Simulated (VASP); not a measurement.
# TiH5 (F-43m) in VASP: a series of runs

Runs on TiH5. Level: PBE. Tasks: single point, relaxation of cell and atoms.

Everything below comes from runs of VASP 6.6.1. Logs are shortened: lines on timing, memory, paths and dates and some standing lists are left out, and cuts for length are marked.

### Step 1. The cell of the first run

It takes space group F-43m (No. 216, cubic). The conventional cell has a = 4.857 Å, b = 4.857 Å, c = 4.857 Å, α = 90.00°, β = 90.00°, γ = 90.00°. Ti (site symmetry -43m) has 16 H at 2.01 to 2.10 Å within 2.7 Å. Within 2.7 Å of H (site symmetry -43m) lie 12 H at 2.01 Å and 4 Ti at 2.10 Å. H (site symmetry 3m) has 9 H at 1.71 to 2.01 Å and 3 Ti at 2.01 Å within 2.3 Å.

The cell was generated, and may not be a known phase.

### Step 2. Single point, PBE

INCAR reads:

```
PREC     = Accurate       # precision mode
ENCUT    = 500            # plane-wave cutoff, eV
EDIFF    = 1E-6           # SCF threshold, eV
ISMEAR   = 0              # smearing method
SIGMA    = 0.1            # smearing width, eV
LREAL    = False          # projectors in reciprocal space
LASPH    = True           # aspherical terms in the spheres
NELM     = 120            # most SCF steps
ALGO     = Normal         # electronic algorithm
ISIF     = 2              # what is computed and relaxed
LWAVE    = False          # write WAVECAR
LCHARG   = False          # write CHGCAR
GGA      = PE             # functional
NBANDS   = 18             # bands
GGA_COMPAT= False
```

KPOINTS reads:

```
Automatic mesh
0
Gamma
  14 14 14
```

POSCAR reads:

```
TiH5
1.0
    0.0000000000      2.4282844006      2.4282844006
    2.4282844006      0.0000000000      2.4282844006
    2.4282844006      2.4282844006      0.0000000000
Ti H
1 5
Direct
    0.0000000000      0.0000000000      0.0000000000
    0.2500000000      0.2500000000      0.2500000000
    0.6258185625      0.6258185625      0.6258185625
    0.1225443125      0.6258185625      0.6258185625
    0.6258185625      0.1225443125      0.6258185625
    0.6258185625      0.6258185625      0.1225443125
```

Potentials or basis: VASP PAW PBE potentials, release 64 (Ti_sv, H).

Command:

```console
cat potpaw_PBE.64/Ti_sv/POTCAR potpaw_PBE.64/H/POTCAR > POTCAR
mpirun -np 1 vasp_std > vasp.out
```

OUTCAR:

```text
PREC = Accurate
   ENCUT = 500
   EDIFF = 1E-6
   ISMEAR = 0
   LREAL = False
   LASPH = True
   NELM = 120
   ISIF = 2
   GGA = PE

 ion  position               nearest neighbor table
   1  0.000  0.000  0.000-
   2  0.250  0.250  0.250-
   3  0.626  0.626  0.626-
   4  0.123  0.626  0.626-
   5  0.626  0.123  0.626-
   6  0.626  0.626  0.123-

  LATTYP: Found a face centered cubic cell.
 ALAT       =     4.8565688012

  Lattice vectors:

 A1 = (   0.0000000000,   2.4282844006,   2.4282844006)
 A2 = (   2.4282844006,   0.0000000000,   2.4282844006)
 A3 = (   2.4282844006,   2.4282844006,   0.0000000000)

Analysis of symmetry for initial positions (statically):
=====================================================================
 Subroutine PRICEL returns:
 Original cell was already a primitive cell.

 Routine SETGRP: Setting up the symmetry group for a
 face centered cubic supercell.

 Subroutine GETGRP returns: Found 24 space group operations
 (whereof 24 operations were pure point group operations)
 out of a pool of 48 trial point group operations.

The static configuration has the point symmetry T_d .

Analysis of symmetry for dynamics (positions and initial velocities):
=====================================================================
 Subroutine PRICEL returns:
 Original cell was already a primitive cell.

 Routine SETGRP: Setting up the symmetry group for a
 face centered cubic supercell.

 Subroutine GETGRP returns: Found 24 space group operations
 (whereof 24 operations were pure point group operations)
 out of a pool of 48 trial point group operations.

The dynamic configuration has the point symmetry T_d .

 Subroutine INISYM returns: Found 24 space group operations
 (whereof 24 operations are pure point group operations),
 and found     1 'primitive' translations

----------------------------------------------------------------------------------------

                                     Primitive cell

  volume of cell :      28.6371

  direct lattice vectors                    reciprocal lattice vectors
     0.000000000  2.428284401  2.428284401    -0.205906689  0.205906689  0.205906689
     2.428284401  0.000000000  2.428284401     0.205906689 -0.205906689  0.205906689
     2.428284401  2.428284401  0.000000000     0.205906689  0.205906689 -0.205906689

  length of vectors
     3.434112733  3.434112733  3.434112733     0.356640846  0.356640846  0.356640846

  position of ions in fractional coordinates (direct lattice)
     0.000000000  0.000000000  0.000000000
     0.250000000  0.250000000  0.250000000
     0.625818563  0.625818563  0.625818563
     0.122544312  0.625818563  0.625818563
     0.625818563  0.122544312  0.625818563
     0.625818563  0.625818563  0.122544312

  ion indices of the primitive-cell ions
   primitive index   ion index
                 1           1
                 2           2
                 3           3
                 4           4
                 5           5
                 6           6

----------------------------------------------------------------------------------------

 KPOINTS: Automatic mesh

Automatic generation of k-mesh.
 Grid dimensions read from file:
 generate k-points for:   14   14   14

 Generating k-lattice:

  Cartesian coordinates                     Fractional coordinates (reciprocal lattice)
    -0.014707621  0.014707621  0.014707621     0.071428571  0.000000000  0.000000000
     0.014707621 -0.014707621  0.014707621     0.000000000  0.071428571  0.000000000
     0.014707621  0.014707621 -0.014707621     0.000000000  0.000000000  0.071428571

  Length of vectors
     0.025474346  0.025474346  0.025474346

  Shift w.r.t. Gamma in fractional coordinates (k-lattice)
     0.000000000  0.000000000  0.000000000

 Subroutine IBZKPT returns following result:
 ===========================================

 Found    104 irreducible k-points:

 Following reciprocal coordinates:
            Coordinates               Weight
  0.000000  0.000000  0.000000      1.000000
  0.071429  0.000000  0.000000      8.000000
  0.142857  0.000000  0.000000      8.000000
  0.214286  0.000000  0.000000      8.000000
  0.285714  0.000000  0.000000      8.000000
  0.357143  0.000000  0.000000      8.000000
[... 16 lines left out ...]
  0.214286  0.142857  0.000000     24.000000
  0.285714  0.142857  0.000000     24.000000
 [... further k-points ...]
   k-points           NKPTS =    104   k-points in BZ     NKDIM =    104   number of bands    NBANDS=     18
   number of dos      NEDOS =    301   number of ions     NIONS =      6
   total plane-waves  NPLWV =  21952
   dimension x,y,z NGX =    28 NGY =   28 NGZ =   28
   dimension x,y,z NGXF=    56 NGYF=   56 NGZF=   56
   ions per type =               1   5
   NGX,Y,Z   is equivalent  to a cutoff of  13.55, 13.55, 13.55 a.u.
   NGXF,Y,Z  is equivalent  to a cutoff of  27.11, 27.11, 27.11 a.u.
 SYSTEM =  unknown system
   PREC   = accura    normal or accurate (medium, high low for compatibility)
   ISTART =      0    job   : 0-new  1-cont  2-samecut
   ICHARG =      2    charge: 1-file 2-atom 10-const
   ISPIN  =      1    spin polarized calculation?
   LNONCOLLINEAR =      F non collinear calculations
   LSORBIT =      F    spin-orbit coupling
   LASPH  =      T    aspherical Exc in radial PAW
   ENCUT  =  500.0 eV  36.75 Ry    6.06 a.u.   6.26  6.26  6.26*2*pi/ulx,y,z
   NELM   =    120;   NELMIN=  2; NELMDL= -5     # of ELM steps
   EDIFF  = 0.1E-05   stopping-criterion for ELM
   LREAL  =      F    real-space projection
   EDIFFG = 0.1E-04   stopping-criterion for IOM
   NSW    =      0    number of steps for IOM
   IBRION =     -1    ionic relax: 0-MD 1-quasi-New 2-CG
   NFREE  =      0    steps in history (QN), initial steepest desc. (CG)
   ISIF   =      2    stress and relaxation
   ISYM   =      2    0-nonsym 1-usesym 2-fastsym
   POTIM  = 0.5000    time-step for ionic-motion
   TEBEG  =    0.0;   TEEND  =   0.0 temperature during run
   PSTRESS=    0.0 pullay stress
   NELECT =      17.0000    total number of electrons
   NUPDOWN=      -1.0000    fix difference up-down
   EMIN   =  10.00;   EMAX   =-10.00  energy-range for DOS
   EFERMI =   0.00;   METHOD = LEGACY
   ISMEAR =     0;   SIGMA  =   0.10  broadening in eV -4-tet -1-fermi 0-gaus
   EFERMI_NEDOS =   21; number of points for ismear=-14 and -15
   IALGO  =     38    algorithm
   IMIX   =      4    mixing-type and parameters
     AMIX     =   0.40;   BMIX     =  1.00
     AMIX_MAG =   1.60;   BMIX_MAG =  1.00
  volume/ion in A,a.u.               =       4.77        32.21
  Fermi-wavevector in a.u.,A,eV,Ry     =   1.375883  2.600042 25.756574  1.893055
  Thomas-Fermi vector in A             =   2.501179
   LORBIT       =      0    0 simple, 1 ext, 2 COOP (PROOUT), +10 PAW based schemes
   GGA     = PE    functional components
   LHFCALC =     F    Hartree Fock is set to
   AEXX    =    0.0000 exact exchange contribution
   IVDW    =     0    specifies the selected vdW correction
   LEPSILON=     F    determine dielectric tensor
   LRPA    =     F    only Hartree local field effects (RPA)
 non-spin polarized calculation
 Gauss-broadening in eV      SIGMA  =   0.10
  energy-cutoff  :      500.00
  volume of cell :       28.64
 maximum number of plane-waves:       748
 NGX is ok and might be reduce to    28

 number of electron      16.9999997 magnetization

 Free energy of the ion-electron system (eV)
  ---------------------------------------------------
  ext. energy  EPLUGINS =         0.00000000
  ---------------------------------------------------
  free energy    TOTEN  =       -22.77667627 eV

  energy without entropy =      -22.76924993  energy(sigma->0) =      -22.77296310

 E-fermi :   6.8480     XC(G=0): -11.7660

 val. band max:        6.8301170663   @ k =  -0.4286   0.3571   0.1429
 cond. band min:       6.8514248218   @ k =  -0.3571   0.5000   0.1429
 fundamental gap:      0.0213077555
 Fermi energy:         6.8480400209

 k-point     1 :       0.0000    0.0000    0.0000
  band No.  band energies     occupation
      1     -50.5054      2.00000
      2     -26.7042      2.00000
      3     -26.7042      2.00000
      4     -26.7042      2.00000
      5      -6.1346      2.00000
      6       5.1343      2.00000
[... 10 lines left out ...]
     17      19.4796      0.00000
     18      19.4796      0.00000

 k-point     2 :       0.0714    0.0000    0.0000
  band No.  band energies     occupation
      1     -50.5045      2.00000
      2     -26.7135      2.00000
      3     -26.7053      2.00000
      4     -26.7053      2.00000
      5      -6.0323      2.00000
      6       4.6172      2.00000
[... 10 lines left out ...]
     17      19.4069      0.00000
     18      19.4069      0.00000

 k-point     3 :       0.1429    0.0000    0.0000
  band No.  band energies     occupation
      1     -50.5019      2.00000
      2     -26.7394      2.00000
      3     -26.7083      2.00000
      4     -26.7083      2.00000
      5      -5.7296      2.00000
      6       3.6527      2.00000
[... 10 lines left out ...]
     17      19.1225      0.00000
     18      19.7816      0.00000

 k-point     4 :       0.2143    0.0000    0.0000
  band No.  band energies     occupation
      1     -50.4981      2.00000
      2     -26.7767      2.00000
      3     -26.7127      2.00000
      4     -26.7127      2.00000
      5      -5.2405      2.00000
      6       2.5882      2.00000
[... 375 lines left out ...]
      4     -26.7159      2.00000
      5      -5.5976      2.00000
      6       3.5473      2.00000
[... 10 lines left out ...]
     17      18.7427      0.00000
     18      19.3863      0.00000

 k-point    23 :       0.2143    0.1429    0.0000
  band No.  band energies     occupation
      1     -50.4979      2.00000
      2     -26.7624      2.00000
      3     -26.7217      2.00000
      4     -26.7203      2.00000
      5      -5.2411      2.00000
      6       2.9372      2.00000
[... 10 lines left out ...]
     17      18.5738      0.00000
     18      20.3376      0.00000

 k-point    24 :       0.2857    0.1429    0.0000
  band No.  band energies     occupation
      1     -50.4943      2.00000
      2     -26.7956      2.00000
      3     -26.7273      2.00000
      4     -26.7255      2.00000
      5      -4.7096      2.00000
      6       2.1303      2.00000
[... 10 lines left out ...]
     17      18.4410      0.00000
     18      21.0027      0.00000

 [... further k-points ...]

------------------------ aborting loop because EDIFF is reached ----------------------------------------

  FORCE on cell =-STRESS in cart. coord.  units (eV):
  Direction    XX          YY          ZZ          XY          YZ          ZX
  --------------------------------------------------------------------------------------
  -------------------------------------------------------------------------------------
  Total       -0.0509212     -0.0509212     -0.0509212      0.0000000     -0.0000000      0.0000000
  in kB       -2.8489228     -2.8489228     -2.8489228      0.0000000     -0.0000000      0.0000000
  external PRESSURE =      -2.8489228 kB  Pullay stress =       0.0000000 kB

 VOLUME and BASIS-vectors are now :
 -----------------------------------------------------------------------------
  energy-cutoff  :      500.00
  volume of cell :       28.64
      direct lattice vectors                 reciprocal lattice vectors
     0.000000000  2.428284401  2.428284401    -0.205906689  0.205906689  0.205906689
     2.428284401  0.000000000  2.428284401     0.205906689 -0.205906689  0.205906689
     2.428284401  2.428284401  0.000000000     0.205906689  0.205906689 -0.205906689

 POSITION                                       TOTAL-FORCE (eV/Angst)
 -----------------------------------------------------------------------------------
      0.00000      0.00000      0.00000        -0.000000     -0.000000      0.000000
      1.21414      1.21414      1.21414         0.000000     -0.000000      0.000000
      3.03933      3.03933      3.03933         0.000247      0.000247      0.000247
      3.03933      1.81724      1.81724         0.000247     -0.000247     -0.000247
      1.81724      3.03933      1.81724        -0.000247      0.000247     -0.000247
      1.81724      1.81724      3.03933        -0.000247     -0.000247      0.000247
 -----------------------------------------------------------------------------------
    total drift:                               -0.000000     -0.000000     -0.000000

  FREE ENERGIE OF THE ION-ELECTRON SYSTEM (eV)
  ---------------------------------------------------
  free  energy   TOTEN  =       -22.7766762680 eV

  energy  without entropy=      -22.7692499340  energy(sigma->0) =      -22.77296310
```

It took 49 s on 1 thread of Intel Xeon Platinum 8375C at 2.90GHz (Ice Lake), shared host; peak memory 0.19 GiB.

Results:

* Free energy: -22.7767 eV
* Pressure: -0.3 GPa
* Band gap on the k mesh: zero (an odd number of electrons rules out a gap without spin polarisation)

Caveat: an odd number of electrons without spin polarisation forces a metal; a magnetic or distorted state may lie lower.

(Continued in part 2 of 2.)

The gap in the log of VASP goes by the Fermi energy; the results here count the filled bands.